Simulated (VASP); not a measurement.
Set up this calculation in VASP 6.6.1, as the native input.

| Property | Result |
| --- | --- |
| Task | single point |
| Functional | PBE |
| Dispersion | D3(BJ) |
| Potentials or basis | VASP PAW PBE potentials, release 64 (Na_pv, F) |
| Cutoff | 600 eV |
| k mesh | 5 × 5 × 5 |
| Occupations | gaussian, width 0.01 eV |
| Spin | no spin polarisation |
| Dipole correction | no |
| Further INCAR settings | ALGO = Normal; EDIFF = 1e-06; NBANDS = 14 |

The structure of NaF lies in POSCAR:

```
NaF
1.0
    0.0000000000      2.3200000000      2.3200000000
    2.3200000000      0.0000000000      2.3200000000
    2.3200000000      2.3200000000      0.0000000000
Na F
1 1
Direct
    0.9835875862      0.9485724138      0.0429475862
    0.4716100000      0.5289700000      0.4931600000
```

One way to write it, as run:

INCAR

```
PREC = Accurate ; ENCUT = 600
EDIFF = 1E-6 ; ISMEAR = 0
SIGMA = 0.01 ; LREAL = False
LASPH = True ; NELM = 120
ALGO = Normal ; ISIF = 2
LWAVE = False ; LCHARG = False
GGA = PE ; IVDW = 12
NBANDS = 14 ; GGA_COMPAT = False
```

KPOINTS

```
Automatic mesh
0
Gamma
  5 5 5
```

Potentials or basis: VASP PAW PBE potentials, release 64 (Na_pv, F).

Command:

```bash
$ cat potpaw_PBE.64/Na_pv/POTCAR potpaw_PBE.64/F/POTCAR > POTCAR
$ mpirun -np 1 vasp_std > vasp.out
```

It gave:

| Property | Result |
| --- | --- |
| Pressure | 1.0 GPa |
| Largest force | 0.555 eV/Å |
| Band gap on the k mesh | 6.27 eV |
| Dispersion energy per atom | -0.173 eV |

Caveat: the k points lie up to 0.47 Å⁻¹ apart.

Run time: 19 s on 1 thread of AMD EPYC 7R13 Processor (Zen 3) (shared host), peak memory 0.14 GiB.
